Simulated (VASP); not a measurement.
**Si: single point with PBE**

Si, a slab with vacuum:

```
Si
1.0
     3.90132    0.00000    0.00000
    -1.95066    3.37864    0.00000
     0.00000    0.00000   23.80000
Si
2
Direct
  0.33333 0.66667 0.46218
  0.66667 0.33333 0.46218
```

| Item | Value |
| --- | --- |
| Program | VASP 6.6.1 |
| Task | single point |
| Functional | PBE |
| Potentials or basis | VASP PAW PBE potentials, release 64 (Si) |
| Cutoff | 400 eV |
| k mesh | 9 × 9 × 1 |
| Occupations | fermi-dirac, width 0.03 eV |
| Spin | no spin polarisation |
| Dipole correction | yes |
| Further INCAR settings | ALGO = Normal; EDIFF = 1e-06; NBANDS = 11; NELMDL = -8 |

| Quantity | Value |
| --- | --- |
| Band gap on the k mesh | zero (filled and empty bands touch) |

Levels at points of the mesh, in eV from the Fermi level:
| k point | band 1 | band 2 | band 3 | band 4 | band 5 | band 6 | band 7 | band 8 |
| --- | --- | --- | --- | --- | --- | --- | --- | --- |
| (0.00, 0.00, 0.00) | -11.37 | -3.08 | -1.81 | -1.81 | 1.31 | 2.55 | 2.55 | 3.10 |

Run time: 58 s on 1 thread of Intel(R) Xeon(R) Processor (Emerald Rapids), with other jobs on the host, peak memory 0.32 GiB.
